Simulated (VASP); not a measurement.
# Hf2S (P6_3/mmc) in VASP: notebook

Hf2S is run at these levels: PBEsol; tasks: single point.

Program: VASP 6.6.1. These are calculated values, not measurements. Logs are shortened: lines on timing, memory, paths and dates and some standing lists are left out, and cuts for length are marked.

**1. The cell of the first run**

The structure is hexagonal, space group P6_3/mmc (No. 194). Conventional cell: a = 3.374 Å, b = 3.374 Å, c = 11.717 Å, α = 90.00°, β = 90.00°, γ = 120.00°. Hf (site symmetry 3m) has 3 S at 2.62 Å and 10 Hf at 3.05 to 3.51 Å within 3.6 Å. S (site symmetry -6m2) has 6 Hf at 2.62 Å and 6 S at 3.37 Å within 3.5 Å.

**2. Single point, PBEsol**

Input file INCAR:

```
ALGO = Normal
EDIFF = 1E-7
ENCUT = 520
GGA = PS
ISIF = 2
ISMEAR = 1
LASPH = T
LCHARG = F
LREAL = F
LWAVE = F
NBANDS = 35
NELM = 100
PREC = Accurate
SIGMA = 0.5
```

Input file KPOINTS:

```
k-points
0
Gamma
  12 12 4
```

Input file POSCAR:

```
Hf2S
1.0
    3.3742737662      0.0000000000      0.0000000000
   -1.6871368831      2.9222068008      0.0000000000
    0.0000000000      0.0000000000     11.7174070300
Hf S
4 2
Direct
    0.6666666667      0.3333333333      0.8998116400
    0.3333333333      0.6666666667      0.3998116400
    0.6666666667      0.3333333333      0.6001883600
    0.3333333333      0.6666666667      0.1001883600
    0.0000000000      0.0000000000      0.7500000000
    0.0000000000      0.0000000000      0.2500000000
```

Potentials or basis: VASP PAW PBE potentials, release 64 (Hf_pv, S).

Command:

```bash
$ cat potpaw_PBE.64/Hf_pv/POTCAR potpaw_PBE.64/S/POTCAR > POTCAR
$ mpirun -np 1 vasp_std > vasp.out
```

OUTCAR:

```text
EDIFF = 1E-7
   ENCUT = 520
   GGA = PS
   ISIF = 2
   ISMEAR = 1
   LASPH = T
   LREAL = F
   NELM = 100
   PREC = Accurate

 ion  position               nearest neighbor table
   1  0.667  0.333  0.900-   5 2.62   5 2.62   5 2.62   4 3.05   4 3.05   4 3.05   3 3.51
   2  0.333  0.667  0.400-   6 2.62   6 2.62   6 2.62   3 3.05   3 3.05   3 3.05   4 3.51
   3  0.667  0.333  0.600-   5 2.62   5 2.62   5 2.62   2 3.05   2 3.05   2 3.05   1 3.51
   4  0.333  0.667  0.100-   6 2.62   6 2.62   6 2.62   1 3.05   1 3.05   1 3.05   2 3.51
   5  0.000  0.000  0.750-   1 2.62   3 2.62   1 2.62   3 2.62   1 2.62   3 2.62
   6  0.000  0.000  0.250-   2 2.62   4 2.62   2 2.62   4 2.62   2 2.62   4 2.62

  LATTYP: Found a hexagonal cell.
 ALAT       =     3.3742737662
 C/A-ratio  =     3.4725715345

  Lattice vectors:

 A1 = (   3.3742737662,   0.0000000000,   0.0000000000)
 A2 = (  -1.6871368831,   2.9222068008,   0.0000000000)
 A3 = (   0.0000000000,   0.0000000000,  11.7174070300)

Analysis of symmetry for initial positions (statically):
=====================================================================
 Subroutine PRICEL returns:
 Original cell was already a primitive cell.

 Routine SETGRP: Setting up the symmetry group for a
 hexagonal supercell.

 Subroutine GETGRP returns: Found 24 space group operations
 (whereof 12 operations were pure point group operations)
 out of a pool of 24 trial point group operations.

The static configuration has the point symmetry D_3d.
 The point group associated with its full space group is D_6h.

Analysis of symmetry for dynamics (positions and initial velocities):
=====================================================================
 Subroutine PRICEL returns:
 Original cell was already a primitive cell.

 Routine SETGRP: Setting up the symmetry group for a
 hexagonal supercell.

 Subroutine GETGRP returns: Found 24 space group operations
 (whereof 12 operations were pure point group operations)
 out of a pool of 24 trial point group operations.

The dynamic configuration has the point symmetry D_3d.
 The point group associated with its full space group is D_6h.

 Subroutine INISYM returns: Found 24 space group operations
 (whereof 12 operations are pure point group operations),
 and found     1 'primitive' translations

----------------------------------------------------------------------------------------

                                     Primitive cell

[... 102 lines left out ...]
   IBRION =     -1    ionic relax: 0-MD 1-quasi-New 2-CG
   NFREE  =      0    steps in history (QN), initial steepest desc. (CG)
   ISIF   =      2    stress and relaxation
   ISYM   =      2    0-nonsym 1-usesym 2-fastsym
   POTIM  = 0.5000    time-step for ionic-motion
   TEBEG  =    0.0;   TEEND  =   0.0 temperature during run
   PSTRESS=    0.0 pullay stress
   NELECT =      52.0000    total number of electrons
   NUPDOWN=      -1.0000    fix difference up-down
   EMIN   =  10.00;   EMAX   =-10.00  energy-range for DOS
   EFERMI =   0.00;   METHOD = LEGACY
   ISMEAR =     1;   SIGMA  =   0.50  broadening in eV -4-tet -1-fermi 0-gaus
   EFERMI_NEDOS =   21; number of points for ismear=-14 and -15
   IALGO  =     38    algorithm
   IMIX   =      4    mixing-type and parameters
     AMIX     =   0.40;   BMIX     =  1.00
     AMIX_MAG =   1.60;   BMIX_MAG =  1.00
  volume/ion in A,a.u.               =      19.26       129.95
  Fermi-wavevector in a.u.,A,eV,Ry     =   1.254590  2.370831 21.415503  1.573995
  Thomas-Fermi vector in A             =   2.388387
   LORBIT       =      0    0 simple, 1 ext, 2 COOP (PROOUT), +10 PAW based schemes
   GGA     = PS    functional components
   LHFCALC =     F    Hartree Fock is set to
   AEXX    =    0.0000 exact exchange contribution
   IVDW    =     0    specifies the selected vdW correction
   LEPSILON=     F    determine dielectric tensor
   LRPA    =     F    only Hartree local field effects (RPA)
 non-spin polarized calculation
 Methfessel and Paxton  Order N= 1 SIGMA  =   0.50
  energy-cutoff  :      520.00
  volume of cell :      115.54
 maximum number of plane-waves:      3142
 NGX is ok and might be reduce to    28

 number of electron      52.0000002 magnetization

 Free energy of the ion-electron system (eV)
  ---------------------------------------------------
  ext. energy  EPLUGINS =         0.00000000
  ---------------------------------------------------
  free energy    TOTEN  =       -57.40783226 eV

  energy without entropy =      -57.47893627  energy(sigma->0) =      -57.43153360

 E-fermi :   6.2688     XC(G=0): -11.5095

 val. band max:        6.2401288681   @ k =   0.0000   0.0000   0.0000
 cond. band min:       6.2703121042   @ k =   0.3333   0.2500   0.0000
 fundamental gap:      0.0301832361
 Fermi energy:         6.2688485149

 k-point     1 :       0.0000    0.0000    0.0000
  band No.  band energies     occupation
      1     -24.9653      2.00000
      2     -24.8482      2.00000
      3     -24.5084      2.00000
      4     -24.4319      2.00000
      5     -24.4319      2.00000
      6     -24.4227      2.00000
[... 901 lines left out ...]
     34       9.3295     -0.00000
     35       9.7596     -0.00000

 [... further k-points ...]

------------------------ aborting loop because EDIFF is reached ----------------------------------------

  FORCE on cell =-STRESS in cart. coord.  units (eV):
  Direction    XX          YY          ZZ          XY          YZ          ZX
  --------------------------------------------------------------------------------------
  -------------------------------------------------------------------------------------
  Total       -2.5937577     -2.5937577     -1.9717076      0.0000000     -0.0000000      0.0000000
  in kB      -35.9680753    -35.9680753    -27.3420022      0.0000000     -0.0000000      0.0000000
  external PRESSURE =     -33.0927176 kB  Pullay stress =       0.0000000 kB

 VOLUME and BASIS-vectors are now :
 -----------------------------------------------------------------------------
  energy-cutoff  :      520.00
  volume of cell :      115.54
      direct lattice vectors                 reciprocal lattice vectors
     3.374273766  0.000000000  0.000000000     0.296360067  0.171103565  0.000000000
    -1.687136883  2.922206801  0.000000000     0.000000000  0.342207129  0.000000000
     0.000000000  0.000000000 11.717407030     0.000000000  0.000000000  0.085343114

 POSITION                                       TOTAL-FORCE (eV/Angst)
 -----------------------------------------------------------------------------------
      1.68714      0.97407     10.54346         0.000000     -0.000000     -0.172915
     -0.00000      1.94814      4.68476        -0.000000     -0.000000     -0.172915
      1.68714      0.97407      7.03265         0.000000     -0.000000      0.172915
     -0.00000      1.94814      1.17395        -0.000000      0.000000      0.172915
      0.00000      0.00000      8.78806         0.000000     -0.000000     -0.000000
      0.00000      0.00000      2.92935         0.000000      0.000000     -0.000000
 -----------------------------------------------------------------------------------
    total drift:                                0.000000      0.000000     -0.000000

  FREE ENERGIE OF THE ION-ELECTRON SYSTEM (eV)
  ---------------------------------------------------
  free  energy   TOTEN  =       -57.4078322621 eV

  energy  without entropy=      -57.4789362693  energy(sigma->0) =      -57.43153360
```

stdout:

```text
POSCAR found type information on POSCAR HfS
 POSCAR found :  2 types and       6 ions
 scaLAPACK will be used
 -----------------------------------------------------------------------------
|                                                                             |
|                                                                             |
|     You enforced a specific xc type in the INCAR file but a different       |
|     I HOPE YOU KNOW WHAT YOU ARE DOING!                                     |
|                                                                             |
 -----------------------------------------------------------------------------

 LDA part: xc-table for (Slater+PW92), standard interpolation
 POSCAR, INCAR and KPOINTS ok, starting setup
 FFT: planning ... GRIDC
 FFT: planning ... GRID_SOFT
 FFT: planning ... GRID
 WAVECAR not read
 entering main loop
```

It took 7.4 min on 1 thread of Intel Xeon 8259CL, shared host; peak memory 0.36 GiB.

Results:

* Free energy: -57.4078 eV
* Pressure: -3.3 GPa
* Largest force: 0.173 eV/Å
* Band gap on the k mesh: zero (bands 26 and 27 overlap by 0.92 eV)

Forces on the atoms (eV/Å):
```
Hf   0.000  0.000 -0.173
Hf   0.000  0.000 -0.173
Hf   0.000  0.000  0.173
Hf   0.000  0.000  0.173
S    0.000  0.000  0.000
S    0.000  0.000  0.000
```

Stress tensor (GPa, compression positive):
```
-3.60  0.00  0.00
 0.00 -3.60  0.00
 0.00  0.00 -2.73
```

Levels at points of the mesh, in eV from the Fermi level:
```
           k point  band 23  band 24  band 25  band 26  band 27  band 28  band 29  band 30
(0.00, 0.00, 0.00)    -1.53    -0.13    -0.03     0.45     0.45     0.55     0.55     0.81
(0.50, 0.00, 0.00)    -1.78    -1.31    -1.20    -0.74    -0.47     0.84     1.06     2.49
(0.00, 0.00, 0.50)    -1.15    -1.15     0.39     0.39     0.39     0.39     1.41     1.41
(0.50, 0.00, 0.50)    -1.74    -1.74    -1.00    -1.00     0.36     0.36     1.39     1.39
```

Caveat: the cell stands under tension; the PAW data sets were made with another functional, which shifts forces and pressure a little; spin-orbit coupling is left out, which moves the levels of the heavy elements.

**3. Single point, PBEsol**

Input file INCAR:

```
  ALGO = Normal
  EDIFF = 1E-6
  ENCUT = 520
  GGA = PS
  ISIF = 2
  ISMEAR = -5
  LASPH = T
  LCHARG = F
  LREAL = F
  LWAVE = F
  NBANDS = 35
  NELM = 60
  PREC = Accurate
  SIGMA = 0.1
```

KPOINTS is that of step 2.

POSCAR is that of step 2.

Potentials or basis: VASP PAW PBE potentials, release 64 (Hf_pv, S).

Command:

```bash
$ cat potpaw_PBE.64/Hf_pv/POTCAR potpaw_PBE.64/S/POTCAR > POTCAR
$ mpirun -np 1 vasp_std > vasp.out
```

OUTCAR:

```text
EDIFF = 1E-6
   ENCUT = 520
   GGA = PS
   ISIF = 2
   ISMEAR = -5
   LASPH = T
   LREAL = F
   NELM = 60
   PREC = Accurate

 ion  position               nearest neighbor table
   1  0.667  0.333  0.900-   5 2.62   5 2.62   5 2.62   4 3.05   4 3.05   4 3.05   3 3.51
   2  0.333  0.667  0.400-   6 2.62   6 2.62   6 2.62   3 3.05   3 3.05   3 3.05   4 3.51
   3  0.667  0.333  0.600-   5 2.62   5 2.62   5 2.62   2 3.05   2 3.05   2 3.05   1 3.51
   4  0.333  0.667  0.100-   6 2.62   6 2.62   6 2.62   1 3.05   1 3.05   1 3.05   2 3.51
   5  0.000  0.000  0.750-   1 2.62   3 2.62   1 2.62   3 2.62   1 2.62   3 2.62
   6  0.000  0.000  0.250-   2 2.62   4 2.62   2 2.62   4 2.62   2 2.62   4 2.62

  LATTYP: Found a hexagonal cell.
 ALAT       =     3.3742737662
 C/A-ratio  =     3.4725715345

  Lattice vectors:

 A1 = (   3.3742737662,   0.0000000000,   0.0000000000)
 A2 = (  -1.6871368831,   2.9222068008,   0.0000000000)
 A3 = (   0.0000000000,   0.0000000000,  11.7174070300)

Analysis of symmetry for initial positions (statically):
=====================================================================
 Subroutine PRICEL returns:
[... 188 lines left out ...]
 fundamental gap:     -0.1216365784
 Fermi energy:         6.3372850962

 k-point     1 :       0.0000    0.0000    0.0000
  band No.  band energies     occupation
      1     -24.9643      2.00000
      2     -24.8472      2.00000
      3     -24.5074      2.00000
      4     -24.4253      2.00000
      5     -24.4253      2.00000
      6     -24.4160      2.00000
[... 901 lines left out ...]
     34       9.3330      0.00000
     35       9.7604      0.00000

 [... further k-points ...]

------------------------ aborting loop because EDIFF is reached ----------------------------------------

  FORCE on cell =-STRESS in cart. coord.  units (eV):
  Direction    XX          YY          ZZ          XY          YZ          ZX
  --------------------------------------------------------------------------------------
  -------------------------------------------------------------------------------------
  Total       -2.4069500     -2.4069500     -2.3573181      0.0000000      0.0000000      0.0000000
  in kB      -33.3775820    -33.3775820    -32.6893285      0.0000000      0.0000000      0.0000000
  external PRESSURE =     -33.1481642 kB  Pullay stress =       0.0000000 kB

 VOLUME and BASIS-vectors are now :
 -----------------------------------------------------------------------------
  energy-cutoff  :      520.00
  volume of cell :      115.54
      direct lattice vectors                 reciprocal lattice vectors
     3.374273766  0.000000000  0.000000000     0.296360067  0.171103565  0.000000000
    -1.687136883  2.922206801  0.000000000     0.000000000  0.342207129  0.000000000
     0.000000000  0.000000000 11.717407030     0.000000000  0.000000000  0.085343114

 POSITION                                       TOTAL-FORCE (eV/Angst)
 -----------------------------------------------------------------------------------
      1.68714      0.97407     10.54346         0.000000      0.000000     -0.176250
     -0.00000      1.94814      4.68476         0.000000     -0.000000     -0.176250
      1.68714      0.97407      7.03265         0.000000      0.000000      0.176250
     -0.00000      1.94814      1.17395        -0.000000     -0.000000      0.176250
      0.00000      0.00000      8.78806        -0.000000      0.000000      0.000000
      0.00000      0.00000      2.92935        -0.000000     -0.000000      0.000000
 -----------------------------------------------------------------------------------
    total drift:                                0.000000      0.000000     -0.000000

  FREE ENERGIE OF THE ION-ELECTRON SYSTEM (eV)
  ---------------------------------------------------
  free  energy   TOTEN  =       -57.4190315281 eV

  energy  without entropy=      -57.4190315281  energy(sigma->0) =      -57.41903153
```

OSZICAR:

```text
N       E                     dE             d eps       ncg     rms          rms(c)
DAV:   1     0.236538397416E+03    0.23654E+03   -0.27848E+04  4054   0.141E+03
DAV:   2    -0.424476517433E+02   -0.27899E+03   -0.26890E+03  4805   0.341E+02
DAV:   3    -0.594267089649E+02   -0.16979E+02   -0.16699E+02  5299   0.559E+01
DAV:   4    -0.597393493123E+02   -0.31264E+00   -0.31088E+00  5068   0.842E+00
DAV:   5    -0.597449628983E+02   -0.56136E-02   -0.56159E-02  5089   0.106E+00    0.993E+01
DAV:   6    -0.578935517663E+02    0.18514E+01   -0.28240E+00  4514   0.727E+00    0.593E+01
DAV:   7    -0.574796747816E+02    0.41388E+00   -0.30630E+00  4552   0.747E+00    0.525E+00
DAV:   8    -0.574202241765E+02    0.59451E-01   -0.41504E-01  4570   0.275E+00    0.148E+00
DAV:   9    -0.574194316651E+02    0.79251E-03   -0.17798E-02  5175   0.632E-01    0.740E-01
DAV:  10    -0.574190269754E+02    0.40469E-03   -0.25598E-03  4618   0.225E-01    0.254E-01
DAV:  11    -0.574190394092E+02   -0.12434E-04   -0.15965E-04  5276   0.566E-02    0.693E-02
DAV:  12    -0.574190312456E+02    0.81637E-05   -0.12132E-05  4918   0.170E-02    0.153E-02
DAV:  13    -0.574190315281E+02   -0.28257E-06   -0.13512E-06  3452   0.558E-03
   1 F= -.57419032E+02 E0= -.57419032E+02  d E =0.000000E+00
```

stdout:

```text
POSCAR found type information on POSCAR HfS
 POSCAR found :  2 types and       6 ions
 scaLAPACK will be used
 -----------------------------------------------------------------------------
|                                                                             |
[... 23 lines left out ...]
|     occupations, so forces and stress will be inaccurate. We suggest        |
|     using a different smearing scheme ISMEAR = 1 or 2 for metals in         |
|     relaxations.                                                            |
|                                                                             |
 -----------------------------------------------------------------------------
```

It took 8.5 min on 1 thread of Intel Xeon 8259CL, shared host; peak memory 0.36 GiB.

What came out:

| Property | Result |
| --- | --- |
| Free energy | -57.4190 eV |
| Pressure | -3.3 GPa |
| Largest force | 0.176 eV/Å |
| Band gap on the k mesh | zero (bands 26 and 27 overlap by 0.93 eV) |

Forces on the atoms (eV/Å):
```
Hf   0.000  0.000 -0.176
Hf   0.000  0.000 -0.176
Hf   0.000  0.000  0.176
Hf   0.000  0.000  0.176
S    0.000  0.000  0.000
S    0.000  0.000  0.000
```

Caveat: the cell stands under tension; the PAW data sets were made with another functional, which shifts forces and pressure a little; spin-orbit coupling is left out, which moves the levels of the heavy elements; tetrahedron occupations give inexact forces and stress in metals.

The gap in the log of VASP goes by the Fermi energy; the results here count the filled bands.